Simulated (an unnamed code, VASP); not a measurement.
**WSe2: VASP beside the unnamed code**

```xyz
6
Lattice="3.3153 0.0000 0.0000 -1.6576 2.8711 0.0000 0.0000 0.0000 13.7126" Properties=species:S:1:pos:R:3 pbc="T T T"
W     0.0000    1.9141    3.4282
W     1.6576    0.9570   10.2845
Se    0.0000    1.9141    8.6229
Se    1.6576    0.9570    1.7666
Se    0.0000    1.9141   11.9460
Se    1.6576    0.9570    5.0897
```

Alike in both runs: functional r2SCAN; k mesh 10 × 10 × 4; occupations fermi-dirac, width 0.1 eV; no spin polarisation.

The unnamed code relaxed the structure, and its values are those at the end. VASP's run is a single point on that final structure, the one shown.

|  | VASP | unnamed code |
| --- | --- | --- |
| version | VASP 6.6.1 | unnamed code |
| potentials or method | VASP PAW PBE potentials, release 64 (W_sv, Se) | PAW with the unnamed code's default frozen-core files, scalar-relativistic |
| plane-wave cutoff (eV) | 520 | 500 |
| valence electrons in the cell | 52 | 92 |

```csv
,VASP,unnamed code,unnamed code less VASP
pressure (GPa),0.3,0.0,-0.31
rms of the force components (eV/Å),0.021,0.000,-0.0206
```

VASP's potentials were made for PBE, not for r2SCAN. With one functional, cell and mesh, what is left measures potentials, basis and numerics. VASP's potentials hold 52 valence electrons a cell and the unnamed code's 92, so a difference there can come from the potentials and not from the codes.

Neither program's run includes spin-orbit coupling.

Time and hardware:

- unnamed code: 52 s of wall time on 2 threads of an Intel Xeon 6975P-C (Granite Rapids), started by `dft run input.yaml --threads 2 --pin off --max-ram 6144MiB --backend cpu --events-out ev --progress --plain --runs-dir out`.

Each time is that of a single run on a shared host, so it is rough. The unnamed code's time covers its whole relaxation, of 7 steps. The unnamed code was a development build. These times show the scale of the cost.
